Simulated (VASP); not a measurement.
# Hf2H5 (P-3m1) in VASP: a series of runs

Runs on Hf2H5. Level: PBE. Tasks: single point, relaxation of shape and atoms at fixed volume.

Everything below comes from runs of VASP 6.6.1. Logs are shortened: lines on timing, memory, paths and dates and some standing lists are left out, and cuts for length are marked.

## 1. The cell of the first run

Symmetry: P-3m1, No. 164, trigonal system. The conventional cell has a = 3.227 Å, b = 3.227 Å, c = 14.959 Å, α = 90.00°, β = 90.00°, γ = 120.00°. Hf (site symmetry 3m) has 8 H at 2.02 to 2.10 Å within 2.7 Å. Hf (site symmetry 3m) has 8 H at 2.01 to 2.79 Å within 2.8 Å. Within 1.0 Å of H (site symmetry 3m) lie 1 H at 0.76 Å. H (site symmetry 3m) has 4 Hf at 2.02 to 2.09 Å and 6 H at 2.27 to 2.46 Å within 2.7 Å. H (site symmetry 3m) has 4 Hf at 2.04 Å and 6 H at 2.26 to 2.46 Å within 2.7 Å. H (site symmetry 3m) has 4 Hf at 2.01 to 2.10 Å and 6 H at 2.26 to 2.48 Å within 2.7 Å. Within 2.7 Å of H (site symmetry 3m) lie 3 Hf at 2.06 Å and 6 H at 2.48 to 2.67 Å.

## 2. Single point, PBE

Input file INCAR:

```
PREC = Accurate
ENCUT = 520
EDIFF = 1E-6
ISMEAR = 0
SIGMA = 0.2
LREAL = False
LASPH = True
NELM = 60
ALGO = Normal
ISIF = 2
LWAVE = False
LCHARG = True
GGA = PE
LELF = True
LVHAR = True
NBANDS = 38
```

Input file KPOINTS:

```
regular mesh
0
Gamma
  6 6 2
```

Input file POSCAR:

```
Hf2H5
1.0
    3.2269375495      0.0000000000      0.0000000000
   -1.6134687748      2.7946098943      0.0000000000
    0.0000000000      0.0000000000     14.9588625976
Hf H
4 10
Direct
    0.3333333333      0.6666666667      0.5962759104
    0.0000000000      0.0000000000      0.7877859394
    0.6666666667      0.3333333333      0.4037240896
    0.0000000000      0.0000000000      0.2122140606
    0.0000000000      0.0000000000      0.0254703131
    0.0000000000      0.0000000000      0.9745296869
    0.6666666667      0.3333333333      0.5436077952
    0.0000000000      0.0000000000      0.6513420677
    0.3333333333      0.6666666667      0.7369857599
    0.6666666667      0.3333333333      0.8467595413
    0.3333333333      0.6666666667      0.4563922048
    0.0000000000      0.0000000000      0.3486579323
    0.6666666667      0.3333333333      0.2630142401
    0.3333333333      0.6666666667      0.1532404587
```

Potentials or basis: VASP PAW PBE potentials, release 64 (Hf_pv, H).

Launch:

```sh
$ cat potpaw_PBE.64/Hf_pv/POTCAR potpaw_PBE.64/H/POTCAR > POTCAR
$ mpirun -np 1 vasp_std > vasp.out
```

OUTCAR:

```text
PREC = Accurate
   ENCUT = 520
   EDIFF = 1E-6
   ISMEAR = 0
   LREAL = False
   LASPH = True
   NELM = 60
   ISIF = 2
   GGA = PE

 ion  position               nearest neighbor table
   1  0.333  0.667  0.596-   7 2.02   7 2.02   7 2.02   8 2.04   8 2.04   8 2.04  11 2.09   9 2.10
                             2 3.42   2 3.42   2 3.42   3 3.43   3 3.43   3 3.43
   2  0.000  0.000  0.788-   9 2.01   9 2.01   9 2.01   8 2.04  10 2.06  10 2.06  10 2.06   1 3.42
                             1 3.42   1 3.42
   3  0.667  0.333  0.404-  11 2.02  11 2.02  11 2.02  12 2.04  12 2.04  12 2.04   7 2.09  13 2.10
                             4 3.42   4 3.42   4 3.42   1 3.43   1 3.43   1 3.43
   4  0.000  0.000  0.212-  13 2.01  13 2.01  13 2.01  12 2.04  14 2.06  14 2.06  14 2.06   3 3.42
                             3 3.42   3 3.42
   5  0.000  0.000  0.025-   6 0.76
   6  0.000  0.000  0.975-   5 0.76
   7  0.667  0.333  0.544-   1 2.02   1 2.02   1 2.02   3 2.09
   8  0.000  0.000  0.651-   1 2.04   1 2.04   1 2.04   2 2.04
   9  0.333  0.667  0.737-   2 2.01   2 2.01   2 2.01   1 2.10
  10  0.667  0.333  0.847-   2 2.06   2 2.06   2 2.06
  11  0.333  0.667  0.456-   3 2.02   3 2.02   3 2.02   1 2.09
  12  0.000  0.000  0.349-   3 2.04   3 2.04   3 2.04   4 2.04
  13  0.667  0.333  0.263-   4 2.01   4 2.01   4 2.01   3 2.10
  14  0.333  0.667  0.153-   4 2.06   4 2.06   4 2.06

  LATTYP: Found a hexagonal cell.
 ALAT       =     3.2269375495
 C/A-ratio  =     4.6356219692

  Lattice vectors:

 A1 = (   3.2269375495,   0.0000000000,   0.0000000000)
 A2 = (  -1.6134687748,   2.7946098943,   0.0000000000)
 A3 = (   0.0000000000,   0.0000000000,  14.9588625976)

Analysis of symmetry for initial positions (statically):
=====================================================================
 Subroutine PRICEL returns:
 Original cell was already a primitive cell.

 Routine SETGRP: Setting up the symmetry group for a
 hexagonal supercell.

 Subroutine GETGRP returns: Found 12 space group operations
 (whereof 12 operations were pure point group operations)
 out of a pool of 24 trial point group operations.

The static configuration has the point symmetry D_3d.

Analysis of symmetry for dynamics (positions and initial velocities):
=====================================================================
 Subroutine PRICEL returns:
 Original cell was already a primitive cell.

 Routine SETGRP: Setting up the symmetry group for a
 hexagonal supercell.

 Subroutine GETGRP returns: Found 12 space group operations
 (whereof 12 operations were pure point group operations)
 out of a pool of 24 trial point group operations.

The dynamic configuration has the point symmetry D_3d.

 Subroutine INISYM returns: Found 12 space group operations
 (whereof 12 operations are pure point group operations),
 and found     1 'primitive' translations

----------------------------------------------------------------------------------------

                                     Primitive cell

  volume of cell :     134.8995

  direct lattice vectors                    reciprocal lattice vectors
     3.226937550  0.000000000  0.000000000     0.309891340  0.178915848  0.000000000
    -1.613468775  2.794609894  0.000000000     0.000000000  0.357831697  0.000000000
     0.000000000  0.000000000 14.958862598     0.000000000  0.000000000  0.066850002

  length of vectors
     3.226937550  3.226937550 14.958862598     0.357831697  0.357831697  0.066850002

  position of ions in fractional coordinates (direct lattice)
     0.333333333  0.666666667  0.596275910
     0.000000000  0.000000000  0.787785939
     0.666666667  0.333333333  0.403724090
     0.000000000  0.000000000  0.212214061
     0.000000000  0.000000000  0.025470313
     0.000000000  0.000000000  0.974529687
     0.666666667  0.333333333  0.543607795
     0.000000000  0.000000000  0.651342068
     0.333333333  0.666666667  0.736985760
     0.666666667  0.333333333  0.846759541
     0.333333333  0.666666667  0.456392205
     0.000000000  0.000000000  0.348657932
     0.666666667  0.333333333  0.263014240
     0.333333333  0.666666667  0.153240459

  ion indices of the primitive-cell ions
   primitive index   ion index
                 1           1
                 2           2
                 3           3
[... 30 lines left out ...]
  Shift w.r.t. Gamma in fractional coordinates (k-lattice)
     0.000000000  0.000000000  0.000000000

 Subroutine IBZKPT returns following result:
 ===========================================

 Found     14 irreducible k-points:

 Following reciprocal coordinates:
            Coordinates               Weight
  0.000000  0.000000  0.000000      1.000000
  0.166667  0.000000  0.000000      6.000000
  0.333333 -0.000000  0.000000      6.000000
  0.500000  0.000000  0.000000      3.000000
  0.166667  0.166667  0.000000      6.000000
  0.333333  0.166667  0.000000     12.000000
  0.333333  0.333333  0.000000      2.000000
  0.000000  0.000000  0.500000      1.000000
  0.166667  0.000000  0.500000      6.000000
  0.333333 -0.000000  0.500000      6.000000
  0.500000  0.000000  0.500000      3.000000
  0.166667  0.166667  0.500000      6.000000
  0.333333  0.166667  0.500000     12.000000
  0.333333  0.333333  0.500000      2.000000
   k-points           NKPTS =     14   k-points in BZ     NKDIM =     14   number of bands    NBANDS=     38
   number of dos      NEDOS =    301   number of ions     NIONS =     14
   total plane-waves  NPLWV =  64512
   dimension x,y,z NGX =    24 NGY =   24 NGZ =  112
   dimension x,y,z NGXF=    48 NGYF=   48 NGZF=  224
   ions per type =               4  10
   NGX,Y,Z   is equivalent  to a cutoff of  12.36, 12.36, 12.45 a.u.
   NGXF,Y,Z  is equivalent  to a cutoff of  24.73, 24.73, 24.89 a.u.
 SYSTEM =  unknown system
   PREC   = accura    normal or accurate (medium, high low for compatibility)
   ISTART =      0    job   : 0-new  1-cont  2-samecut
   ICHARG =      2    charge: 1-file 2-atom 10-const
   ISPIN  =      1    spin polarized calculation?
   LNONCOLLINEAR =      F non collinear calculations
   LSORBIT =      F    spin-orbit coupling
   LASPH  =      T    aspherical Exc in radial PAW
   ENCUT  =  520.0 eV  38.22 Ry    6.18 a.u.   6.00  6.00 27.81*2*pi/ulx,y,z
   NELM   =     60;   NELMIN=  2; NELMDL= -5     # of ELM steps
   EDIFF  = 0.1E-05   stopping-criterion for ELM
   LREAL  =      F    real-space projection
   EDIFFG = 0.1E-04   stopping-criterion for IOM
   NSW    =      0    number of steps for IOM
   IBRION =     -1    ionic relax: 0-MD 1-quasi-New 2-CG
   NFREE  =      0    steps in history (QN), initial steepest desc. (CG)
   ISIF   =      2    stress and relaxation
   ISYM   =      2    0-nonsym 1-usesym 2-fastsym
   POTIM  = 0.5000    time-step for ionic-motion
   TEBEG  =    0.0;   TEEND  =   0.0 temperature during run
   PSTRESS=    0.0 pullay stress
   NELECT =      50.0000    total number of electrons
   NUPDOWN=      -1.0000    fix difference up-down
   EMIN   =  10.00;   EMAX   =-10.00  energy-range for DOS
   EFERMI =   0.00;   METHOD = LEGACY
   ISMEAR =     0;   SIGMA  =   0.20  broadening in eV -4-tet -1-fermi 0-gaus
   EFERMI_NEDOS =   21; number of points for ismear=-14 and -15
   IALGO  =     38    algorithm
   IMIX   =      4    mixing-type and parameters
     AMIX     =   0.40;   BMIX     =  1.00
     AMIX_MAG =   1.60;   BMIX_MAG =  1.00
  volume/ion in A,a.u.               =       9.64        65.02
  Fermi-wavevector in a.u.,A,eV,Ry     =   1.175966  2.222253 18.815439  1.382896
  Thomas-Fermi vector in A             =   2.312338
   LORBIT       =      0    0 simple, 1 ext, 2 COOP (PROOUT), +10 PAW based schemes
   GGA     = PE    functional components
   LHFCALC =     F    Hartree Fock is set to
   AEXX    =    0.0000 exact exchange contribution
   IVDW    =     0    specifies the selected vdW correction
   LEPSILON=     F    determine dielectric tensor
   LRPA    =     F    only Hartree local field effects (RPA)
 non-spin polarized calculation
 Gauss-broadening in eV      SIGMA  =   0.20
  energy-cutoff  :      520.00
  volume of cell :      134.90
 maximum number of plane-waves:      3666
 NGX is ok and might be reduce to    24
   NGX = 11   NGY = 11   NGZ = 55

 number of electron      50.0000005 magnetization

 Free energy of the ion-electron system (eV)
  ---------------------------------------------------
  ext. energy  EPLUGINS =         0.00000000
  ---------------------------------------------------
  free energy    TOTEN  =       -77.96277129 eV

  energy without entropy =      -77.89118913  energy(sigma->0) =      -77.92698021

 E-fermi :   3.5353     XC(G=0): -10.1184

 val. band max:        3.5211789275   @ k =   0.1667   0.0000   0.5000
 cond. band min:       3.6526399824   @ k =   0.1667   0.1667   0.0000
 fundamental gap:      0.1314610550
 Fermi energy:         3.5353334357

 k-point     1 :       0.0000    0.0000    0.0000
  band No.  band energies     occupation
      1     -27.9243      2.00000
      2     -27.8101      2.00000
      3     -27.6537      2.00000
      4     -27.5266      2.00000
      5     -27.3721      2.00000
      6     -27.3721      2.00000
[... 549 lines left out ...]
     36       8.0013      0.00000
     37       8.1876      0.00000
 [bands above 37 left out]

------------------------ aborting loop because EDIFF is reached ----------------------------------------

  FORCE on cell =-STRESS in cart. coord.  units (eV):
  Direction    XX          YY          ZZ          XY          YZ          ZX
  --------------------------------------------------------------------------------------
  -------------------------------------------------------------------------------------
  Total       -0.4667810     -0.4667810     -0.1767062      0.0000000      0.0000000      0.0000000
  in kB       -5.5438746     -5.5438746     -2.0987083      0.0000000      0.0000000      0.0000000
  external PRESSURE =      -4.3954859 kB  Pullay stress =       0.0000000 kB

 VOLUME and BASIS-vectors are now :
 -----------------------------------------------------------------------------
  energy-cutoff  :      520.00
  volume of cell :      134.90
      direct lattice vectors                 reciprocal lattice vectors
     3.226937550  0.000000000  0.000000000     0.309891340  0.178915848  0.000000000
    -1.613468775  2.794609894  0.000000000     0.000000000  0.357831697  0.000000000
     0.000000000  0.000000000 14.958862598     0.000000000  0.000000000  0.066850002

 POSITION                                       TOTAL-FORCE (eV/Angst)
 -----------------------------------------------------------------------------------
     -0.00000      1.86307      8.91961        -0.000000      0.000000      0.004375
      0.00000      0.00000     11.78438         0.000000      0.000000     -0.046764
      1.61347      0.93154      6.03925        -0.000000      0.000000     -0.004375
      0.00000      0.00000      3.17448         0.000000      0.000000      0.046764
      0.00000      0.00000      0.38101         0.000000     -0.000000      0.018064
      0.00000      0.00000     14.57786         0.000000      0.000000     -0.018064
      1.61347      0.93154      8.13175        -0.000000      0.000000     -0.006999
      0.00000      0.00000      9.74334         0.000000      0.000000      0.004895
     -0.00000      1.86307     11.02447         0.000000     -0.000000     -0.002892
      1.61347      0.93154     12.66656        -0.000000      0.000000     -0.003928
     -0.00000      1.86307      6.82711         0.000000     -0.000000      0.006999
      0.00000      0.00000      5.21553         0.000000     -0.000000     -0.004895
      1.61347      0.93154      3.93439         0.000000      0.000000      0.002892
     -0.00000      1.86307      2.29230         0.000000     -0.000000      0.003928
 -----------------------------------------------------------------------------------
    total drift:                                0.000000      0.000000      0.000000

  FREE ENERGIE OF THE ION-ELECTRON SYSTEM (eV)
  ---------------------------------------------------
  free  energy   TOTEN  =       -77.9627712919 eV

  energy  without entropy=      -77.8911891254  energy(sigma->0) =      -77.92698021
```

It took 50 s on 1 thread of AMD EPYC 9R45 (Zen 5), shared host; peak memory 0.23 GiB.

What came out:

* Free energy: -77.9628 eV
* Pressure: -0.4 GPa
* Largest force: 0.047 eV/Å
* Band gap on the k mesh: zero (bands 25 and 26 overlap by 0.57 eV)

Forces on the atoms (eV/Å):
```
Hf   0.000  0.000  0.004
Hf   0.000  0.000 -0.047
Hf   0.000  0.000 -0.004
Hf   0.000  0.000  0.047
H    0.000  0.000  0.018
H    0.000  0.000 -0.018
H    0.000  0.000 -0.007
H    0.000  0.000  0.005
H    0.000  0.000 -0.003
H    0.000  0.000 -0.004
H    0.000  0.000  0.007
H    0.000  0.000 -0.005
H    0.000  0.000  0.003
H    0.000  0.000  0.004
```

Caveat: the k points lie up to 0.37 Å⁻¹ apart, too coarse for converged energies and pressures of a metal; spin-orbit coupling is left out, which moves the levels of the heavy elements.

[end of part 1 of 2]

The gap in the log of VASP goes by the Fermi energy; the results here count the filled bands.